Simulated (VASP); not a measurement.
# Si4C5 in VASP: further runs

The runs below take Si4C5 through single point, with PBE.

Program: VASP 6.6.1. These are calculated values, not measurements. Logs are shortened: lines on timing, memory, paths and dates and some standing lists are left out, and cuts for length are marked.

## (1) The cell of the first run

The cell holds a slab with vacuum, 9 atoms: a = 3.092 Å, b = 3.092 Å, c = 25.234 Å, α = 90.00°, β = 90.00°, γ = 120.00°.

## (2) Single point, PBE, collinear spin

Input file INCAR:

```
SYSTEM = Si4C5
PREC = Accurate
ENCUT = 520
EDIFF = 1E-6
ISMEAR = 0
SIGMA = 0.05
LREAL = .False.
LASPH = .True.
NELM = 150
ALGO = Normal
ISIF = 2
LWAVE = .False.
LCHARG = .True.
ISPIN = 2
MAGMOM = 0 0 0 0 2 0 0 0 0
LORBIT = 11
LDIPOL = .True.
IDIPOL = 3
DIPOL = 0.5 0.5 0.343
GGA = PE
LELF = .True.
LVHAR = .True.
LVACPOTAV = .True.
NBANDS = 32
```

Input file KPOINTS:

```
Automatic mesh
0
Gamma
  9 9 1
  0 0 0
```

Input file POSCAR:

```
Si4C5
1.0
    3.0920147208      0.0000000000      0.0000000000
   -1.5460073604      2.6777632971      0.0000000000
    0.0000000000      0.0000000000     25.2337106667
C Si
5 4
Direct
    0.3333333333      0.6666666667      0.1585181051
    0.6666666667      0.3333333333      0.2590546646
    0.3333333333      0.6666666667      0.3607902149
    0.6666666667      0.3333333333      0.4623551549
    1.0000000000      0.0000000000      0.5081975789
    0.6666666667      0.3333333333      0.1834768895
    0.3333333333      0.6666666667      0.2840134490
    0.6666666667      0.3333333333      0.3842867907
    0.3333333333      0.6666666667      0.4848161584
```

Potentials or basis: VASP PAW PBE potentials, release 64 (C, Si).

Run with:

```bash
$ cat potpaw_PBE.64/C/POTCAR potpaw_PBE.64/Si/POTCAR > POTCAR
$ mpirun -np 1 vasp_std > vasp.out
```

OUTCAR:

```text
SYSTEM = Si4C5
   PREC = Accurate
   ENCUT = 520
   EDIFF = 1E-6
   ISMEAR = 0
   LREAL = .False.
   LASPH = .True.
   NELM = 150
   ISIF = 2
   ISPIN = 2
   LORBIT = 11
   GGA = PE

 ion  position               nearest neighbor table
   1  0.333  0.667  0.159-   6 1.89   6 1.89   6 1.89
   2  0.667  0.333  0.259-   7 1.89   7 1.89   7 1.89   6 1.91
   3  0.333  0.667  0.361-   8 1.88   8 1.88   8 1.88   7 1.94
   4  0.667  0.333  0.462-   9 1.87   9 1.87   9 1.87   8 1.97
   5  0.000  0.000  0.508-   9 1.88   9 1.88   9 1.88
   6  0.667  0.333  0.183-   1 1.89   1 1.89   1 1.89   2 1.91   7 3.10   7 3.10   7 3.10
   7  0.333  0.667  0.284-   2 1.89   2 1.89   2 1.89   3 1.94   8 3.10   8 3.10   8 3.10   6 3.10
                             6 3.10   6 3.10
   8  0.667  0.333  0.384-   3 1.88   3 1.88   3 1.88   4 1.97   7 3.10   7 3.10   7 3.10   9 3.10
                             9 3.10   9 3.10
   9  0.333  0.667  0.485-   4 1.87   4 1.87   4 1.87   5 1.88   5 1.88   5 1.88   8 3.10   8 3.10
                             8 3.10

  LATTYP: Found a hexagonal cell.
 ALAT       =     3.0920147208
 C/A-ratio  =     8.1609283736

  Lattice vectors:

 A1 = (   3.0920147208,   0.0000000000,   0.0000000000)
 A2 = (  -1.5460073604,   2.6777632971,   0.0000000000)
 A3 = (   0.0000000000,   0.0000000000,  25.2337106667)

Analysis of symmetry for initial positions (statically):
=====================================================================
 Subroutine PRICEL returns:
 Original cell was already a primitive cell.

 Routine SETGRP: Setting up the symmetry group for a
 hexagonal supercell.

 Subroutine GETGRP returns: Found  6 space group operations
 (whereof  6 operations were pure point group operations)
 out of a pool of 24 trial point group operations.

The static configuration has the point symmetry C_3v.

Analysis of symmetry for dynamics (positions and initial velocities):
=====================================================================
 Subroutine PRICEL returns:
 Original cell was already a primitive cell.

 Routine SETGRP: Setting up the symmetry group for a
 hexagonal supercell.

 Subroutine GETGRP returns: Found  6 space group operations
 (whereof  6 operations were pure point group operations)
 out of a pool of 24 trial point group operations.

The dynamic configuration has the point symmetry C_3v.

Analysis of structural, dynamic, and magnetic symmetry:
=====================================================================
 Subroutine PRICEL returns:
 Original cell was already a primitive cell.

 Routine SETGRP: Setting up the symmetry group for a
 hexagonal supercell.

 Subroutine GETGRP returns: Found  6 space group operations
 (whereof  6 operations were pure point group operations)
 out of a pool of 24 trial point group operations.

The overall configuration has the point symmetry C_3v.

 Subroutine INISYM returns: Found  6 space group operations
 (whereof  6 operations are pure point group operations),
 and found     1 'primitive' translations

----------------------------------------------------------------------------------------

                                     Primitive cell

  volume of cell :     208.9271

  direct lattice vectors                    reciprocal lattice vectors
     3.092014721  0.000000000  0.000000000     0.323413725  0.186723001  0.000000000
    -1.546007360  2.677763297  0.000000000     0.000000000  0.373446003  0.000000000
     0.000000000  0.000000000 25.233710667     0.000000000  0.000000000  0.039629526

  length of vectors
     3.092014721  3.092014721 25.233710667     0.373446003  0.373446003  0.039629526

  position of ions in fractional coordinates (direct lattice)
     0.333333333  0.666666667  0.158518105
     0.666666667  0.333333333  0.259054665
     0.333333333  0.666666667  0.360790215
     0.666666667  0.333333333  0.462355155
     0.000000000  0.000000000  0.508197579
     0.666666667  0.333333333  0.183476889
     0.333333333  0.666666667  0.284013449
     0.666666667  0.333333333  0.384286791
     0.333333333  0.666666667  0.484816158

  ion indices of the primitive-cell ions
   primitive index   ion index
                 1           1
                 2           2
                 3           3
                 4           4
                 5           5
                 6           6
                 7           7
                 8           8
                 9           9

----------------------------------------------------------------------------------------

[... 59 lines left out ...]
   NSW    =      0    number of steps for IOM
   IBRION =     -1    ionic relax: 0-MD 1-quasi-New 2-CG
   NFREE  =      0    steps in history (QN), initial steepest desc. (CG)
   ISIF   =      2    stress and relaxation
   ISYM   =      2    0-nonsym 1-usesym 2-fastsym
   POTIM  = 0.5000    time-step for ionic-motion
   TEBEG  =    0.0;   TEEND  =   0.0 temperature during run
   PSTRESS=    0.0 pullay stress
   NELECT =      36.0000    total number of electrons
   NUPDOWN=      -1.0000    fix difference up-down
   EMIN   =  10.00;   EMAX   =-10.00  energy-range for DOS
   EFERMI =   0.00;   METHOD = LEGACY
   ISMEAR =     0;   SIGMA  =   0.05  broadening in eV -4-tet -1-fermi 0-gaus
   EFERMI_NEDOS =   21; number of points for ismear=-14 and -15
   IALGO  =     38    algorithm
   IMIX   =      4    mixing-type and parameters
     AMIX     =   0.40;   BMIX     =  1.00
     AMIX_MAG =   1.60;   BMIX_MAG =  1.00
  volume/ion in A,a.u.               =      23.21       156.66
  Fermi-wavevector in a.u.,A,eV,Ry     =   0.910984  1.721510 11.291362  0.829892
  Thomas-Fermi vector in A             =   2.035210
   LORBIT       =     11    0 simple, 1 ext, 2 COOP (PROOUT), +10 PAW based schemes
   GGA     = PE    functional components
   LHFCALC =     F    Hartree Fock is set to
   AEXX    =    0.0000 exact exchange contribution
   IVDW    =     0    specifies the selected vdW correction
   LEPSILON=     F    determine dielectric tensor
   LRPA    =     F    only Hartree local field effects (RPA)
 spin polarized calculation
 Gauss-broadening in eV      SIGMA  =   0.05
  energy-cutoff  :      520.00
  volume of cell :      208.93
 maximum number of plane-waves:      5652
 NGX is ok and might be reduce to    24

 dipolmoment           0.000000      0.000000      0.001202 electrons x Angstroem

 number of electron      36.0000001 magnetization       0.1731925

 number of electron      36.0000001 magnetization      -0.4603772

 dipolmoment           0.000000      0.000000     -0.013291 electrons x Angstroem

 Free energy of the ion-electron system (eV)
  ---------------------------------------------------
  ext. energy  EPLUGINS =         0.00000000
  ---------------------------------------------------
  free energy    TOTEN  =       -60.38663211 eV

  energy without entropy =      -60.38407030  energy(sigma->0) =      -60.38535120

 E-fermi :   0.6369     XC(G=0):  -5.4362

 val. band max:        0.6332186974   @ k =   0.2222   0.0000   0.0000
 cond. band min:       0.7678359605   @ k =   0.2222   0.1111   0.0000
 fundamental gap:      0.1346172630
 Fermi energy:         0.6369182976

 spin component 1

 k-point     1 :       0.0000    0.0000    0.0000
  band No.  band energies     occupation
      1     -17.3372      1.00000
      2     -15.4320      1.00000
      3     -14.1466      1.00000
      4     -12.1739      1.00000
      5      -9.8045      1.00000
      6      -6.8596      1.00000
[... 385 lines left out ...]
     29       9.4693      0.00000
     30       9.9331      0.00000
 Fermi energy:         0.6369182976

 spin component 2

 k-point     1 :       0.0000    0.0000    0.0000
  band No.  band energies     occupation
      1     -17.1641      1.00000
      2     -15.4800      1.00000
      3     -14.2628      1.00000
      4     -12.5225      1.00000
      5      -9.6876      1.00000
      6      -6.9987      1.00000
[... 385 lines left out ...]
     29       9.3905      0.00000
     30       9.9922      0.00000
 [bands above 30 left out]

------------------------ aborting loop because EDIFF is reached ----------------------------------------

  FORCE on cell =-STRESS in cart. coord.  units (eV):
  Direction    XX          YY          ZZ          XY          YZ          ZX
  --------------------------------------------------------------------------------------
  -------------------------------------------------------------------------------------
  Total        7.6821872      7.6821872      2.9191482      0.0000000      0.0000000      0.0000000
  in kB       58.9115720     58.9115720     22.3857613      0.0000000      0.0000000      0.0000000
  external PRESSURE =      46.7363018 kB  Pullay stress =       0.0000000 kB

 VOLUME and BASIS-vectors are now :
 -----------------------------------------------------------------------------
  energy-cutoff  :      520.00
  volume of cell :      208.93
      direct lattice vectors                 reciprocal lattice vectors
     3.092014721  0.000000000  0.000000000     0.323413725  0.186723001  0.000000000
    -1.546007360  2.677763297  0.000000000     0.000000000  0.373446003  0.000000000
     0.000000000  0.000000000 25.233710667     0.000000000  0.000000000  0.039629526

 POSITION                                       TOTAL-FORCE (eV/Angst)
 -----------------------------------------------------------------------------------
     -0.00000      1.78518      4.00000         0.000000     -0.000000      2.520483
      1.54601      0.89259      6.53691        -0.000000      0.000000      0.770667
     -0.00000      1.78518      9.10408        -0.000000      0.000000     -0.612370
      1.54601      0.89259     11.66694        -0.000000      0.000000     -5.094576
      0.00000      0.00000     12.82371        -0.000000      0.000000      2.867429
      1.54601      0.89259      4.62980        -0.000000      0.000000     -2.864040
     -0.00000      1.78518      7.16671         0.000000     -0.000000     -0.330622
      1.54601      0.89259      9.69698         0.000000     -0.000000      0.729865
     -0.00000      1.78518     12.23371        -0.000000      0.000000      2.013163
 -----------------------------------------------------------------------------------
    total drift:                               -0.000000      0.000000     -0.000082

  FREE ENERGIE OF THE ION-ELECTRON SYSTEM (eV)
  ---------------------------------------------------
  free  energy   TOTEN  =       -60.3866321051 eV

  energy  without entropy=      -60.3840703024  energy(sigma->0) =      -60.38535120

 vacuum level on the upper side and lower side of the slab         6.072         6.362

 total charge

# of ion       s       p       d       tot
------------------------------------------
    1        0.863   1.535   0.000   2.398
    2        0.843   1.683   0.000   2.526
    3        0.841   1.689   0.000   2.531
    4        0.897   1.589   0.000   2.486
    5        0.978   1.382   0.000   2.360
    6        0.707   0.964   0.000   1.671
    7        0.708   0.948   0.000   1.655
    8        0.709   0.939   0.000   1.648
    9        0.704   1.073   0.000   1.777
--------------------------------------------------
tot          7.249  11.803   0.000  19.052

 magnetization (x)

# of ion       s       p       d       tot
------------------------------------------
    1       -0.048  -0.316   0.000  -0.363
    2       -0.008  -0.049   0.000  -0.058
    3        0.000  -0.004   0.000  -0.004
    4        0.012   0.046   0.000   0.058
    5        0.006   0.153   0.000   0.158
    6        0.003   0.009   0.000   0.012
    7       -0.002  -0.003   0.000  -0.005
    8        0.000   0.001   0.000   0.002
    9        0.004   0.018   0.000   0.022
--------------------------------------------------
tot         -0.033  -0.144   0.000  -0.177
```

Run time: 3.9 min. Hardware: 1 thread of Intel Xeon 6975P-C (Granite Rapids), shared host; peak memory 0.45 GiB.

What came out:

```
Free energy                                           : -60.3866 eV
Largest force                                         : 5.095 eV/Å
Net moment                                            : -0.46 μB per cell
Site moments                                          : C -0.36, -0.06, -0.00, +0.06, +0.16; Si +0.01, -0.01, +0.00, +0.02 μB
Valence electrons inside the program's atomic spheres : C 2.40, 2.53, 2.49, 2.36 (each value once); Si 1.67, 1.66, 1.65, 1.78
```

Forces in eV/Å, atoms in the order of the input:
```
C    0.000  0.000  2.520
C    0.000  0.000  0.771
C    0.000  0.000 -0.612
C    0.000  0.000 -5.095
C    0.000  0.000  2.867
Si   0.000  0.000 -2.864
Si   0.000  0.000 -0.331
Si   0.000  0.000  0.730
Si   0.000  0.000  2.013
```

Levels at points of the mesh, in eV from the Fermi level:
Spin up:
| k point | band 15 | band 16 | band 17 | band 18 | band 19 | band 20 | band 21 | band 22 |
| --- | --- | --- | --- | --- | --- | --- | --- | --- |
| (0.00, 0.00, 0.00) | -1.45 | -1.45 | -0.26 | -0.08 | -0.08 | 0.39 | 3.76 | 4.67 |
Spin down:
| k point | band 14 | band 15 | band 16 | band 17 | band 18 | band 19 | band 20 | band 21 | band 22 | band 23 |
| --- | --- | --- | --- | --- | --- | --- | --- | --- | --- | --- |
| (0.00, 0.00, 0.00) | -1.70 | -1.28 | -1.28 | -1.21 | -0.45 | -0.45 | 0.59 | 3.77 | 4.68 | 5.16 |

Caveat: a moment this small can come from the mesh or the smearing.

(Continued in part 2 of 2.)
